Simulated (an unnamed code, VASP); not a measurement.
**C: VASP beside the unnamed code**

```
C
1.0
     1.24957    0.72144    3.33779
    -1.24957    0.72144    3.33779
     0.00000   -1.44288    3.33779
C
2
Cartesian
  0.0000 0.0000 1.6681
  0.0000 0.0000 8.3453
```

Change from the starting cell: mode 5 frozen in at +0.000 Å, equal normal strain along x, y and z +0.0167.

Alike in both runs: task single point; functional PBEsol; dispersion D3(BJ); k mesh 15 × 15 × 15; occupations gaussian, width 0.05 eV; no spin polarisation.

```csv
,VASP,unnamed code
version,VASP 6.6.1,unnamed code
potentials or method,"VASP PAW PBE potentials, release 64 (C)","scalar-relativistic, plane waves, PAW"
plane-wave cutoff (eV),520,520
valence electrons in the cell,8,8
```

|  | VASP | unnamed code | unnamed code less VASP |
| --- | --- | --- | --- |
| gap on the k mesh at the Fermi level (eV) | 0.70 | 0.70 | -0.001 |
| least direct gap on the mesh (eV) | 0.70 | 0.70 | -0.001 |
| pressure (GPa) | -13.0 | -13.7 | -0.68 |
| traceless stress, the component that is largest in VASP (GPa) | 12.45 | 13.20 | +0.752 |

VASP's potentials were made for PBE, not for PBEsol, and the unnamed code warns of the same on its side.

Time and hardware:

- unnamed code: 4.1 s of wall time on 1 thread of an AMD EPYC 7R43 (Zen 3), started by `dft run input.yaml --threads 1 --pin off --max-ram 2048MiB --backend cpu --events-out ev --progress --plain --runs-dir out`.

Each run was timed once on a shared host, so it is rough. A run may also have computed things that aren't shown. The unnamed code was a development build. These times show the scale of the cost.
